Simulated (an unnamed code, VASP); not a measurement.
**One calculation of HPt6, two programs**

The input INCAR:

```
ALGO     = Normal         # electronic algorithm
DIPOL    = 0.5 0.5 0.291
EDIFF    = 1E-6           # SCF threshold, eV
ENCUT    = 520            # plane-wave cutoff, eV
GGA      = PE             # functional
IDIPOL   = 3            
ISIF     = 2              # what is computed and relaxed
ISMEAR   = 0              # smearing method
LASPH    = T              # aspherical terms in the spheres
LCHARG   = F              # write CHGCAR
LDIPOL   = T            
LREAL    = F              # projectors in reciprocal space
LWAVE    = F              # write WAVECAR
NBANDS   = 74             # bands
NELM     = 80             # most SCF steps
PREC     = Accurate       # precision mode
SIGMA    = 0.1            # smearing width, eV
```

KPOINTS

```
k-points
0
Gamma
  5 5 1
```

Contents of POSCAR:

```
HPt6
1.0
    5.6143281343      0.0000000000      0.0000000000
    0.0000000000      5.6143281343      0.0000000000
    0.0000000000      0.0000000000     21.8513792319
Pt H
12 2
Direct
    0.2500000000      0.2500000000      0.1830548066
    0.2500000000      0.7500000000      0.1830548066
    0.7500000000      0.2500000000      0.1830548066
    0.7500000000      0.7500000000      0.1830548066
    0.0000000000      0.0000000000      0.2712126041
    0.0000000000      0.5000000000      0.2712126041
    0.5000000000      0.0000000000      0.2712126041
    0.5000000000      0.5000000000      0.2712126041
    0.2500000000      0.2500000000      0.3593081768
    0.2500000000      0.7500000000      0.3593081768
    0.7500000000      0.2500000000      0.3593081768
    0.7500000000      0.7500000000      0.3593081768
   -0.0578876033      0.0000000000      0.4091906116
    0.0578876033      0.0000000000      0.4091906116
```

Input for the unnamed code:

```yaml
crystal:
  lattice:
    - [5.6143281343, 0.0, 0.0]
    - [0.0, 5.6143281343, 0.0]
    - [0.0, 0.0, 21.8513792319]
  atoms:
    - { symbol: Pt, position: [0.25, 0.25, 0.1830548066] }
    - { symbol: Pt, position: [0.25, 0.75, 0.1830548066] }
    - { symbol: Pt, position: [0.75, 0.25, 0.1830548066] }
    - { symbol: Pt, position: [0.75, 0.75, 0.1830548066] }
    - { symbol: Pt, position: [0.0, 0.0, 0.2712126041] }
    - { symbol: Pt, position: [0.0, 0.5, 0.2712126041] }
    - { symbol: Pt, position: [0.5, 0.0, 0.2712126041] }
    - { symbol: Pt, position: [0.5, 0.5, 0.2712126041] }
    - { symbol: Pt, position: [0.25, 0.25, 0.3593081768] }
    - { symbol: Pt, position: [0.25, 0.75, 0.3593081768] }
    - { symbol: Pt, position: [0.75, 0.25, 0.3593081768] }
    - { symbol: Pt, position: [0.75, 0.75, 0.3593081768] }
    - { symbol: H, position: [-0.0578876033, 0.0, 0.4091906116] }
    - { symbol: H, position: [0.0578876033, 0.0, 0.4091906116] }
basis:
  ecutwfc: 420
kpoints:
  mp_grid: { grid: [5, 5, 1] }
hamiltonian:
  xc: pbe
  pseudopotentials: { kind: paw, paw: { folder: soft_1 } }
scf:
  occupations: { method: gaussian, width: 0.1 }
output:
  forces: true
  eigenvalues: true
efield:
  axis: 3
  dipole_correction: true
  ramp_width: 0.04
```

Alike in both runs: task single point; functional PBE; k mesh 5 × 5 × 1; occupations gaussian, width 0.1 eV; no spin polarisation.

|  | VASP | unnamed code |
| --- | --- | --- |
| version | VASP 6.6.1 | unnamed code |
| potentials or method | VASP PAW PBE potentials, release 64 (Pt, H) | scalar-relativistic, plane waves, PAW |
| plane-wave cutoff (eV) | 520 | 420 |
| valence electrons in the cell | 122 | 218 |

```tsv
	VASP	unnamed code	unnamed code less VASP
gap on the k mesh at the Fermi level (eV)	none	none	-
rms of the force components (eV/Å)	1.829	1.819	-0.0092
```

Atom by atom the forces differ by 0.013 eV/Å (rms over components). A gap of «none» marks a metal or a gap that the smearing closes. The functional is the same, so the differences come from potentials, cutoffs and numerics. VASP's potentials hold 122 valence electrons a cell and the unnamed code's 218, so a difference there can come from the potentials and not from the codes.

Neither program's run includes spin-orbit coupling.

Time and hardware:

|  | unnamed code | VASP |
| --- | --- | --- |
| wall time | 51 s | not given |
| run on | 4 threads | 1 core |
| processor | Arm Neoverse N1 | Intel Xeon Platinum 8375C (Ice Lake) |
| launch command | `dft run input.yaml --threads 4 --pin off --max-ram 12288MiB --backend cpu --events-out ev --progress --plain --runs-dir out` | `mpirun -np 1 vasp_std > vasp.out` |

Each run was timed once on a shared host, so it is rough. A time includes anything else that the run computed. The unnamed code was a development build. These times show the scale of the cost.
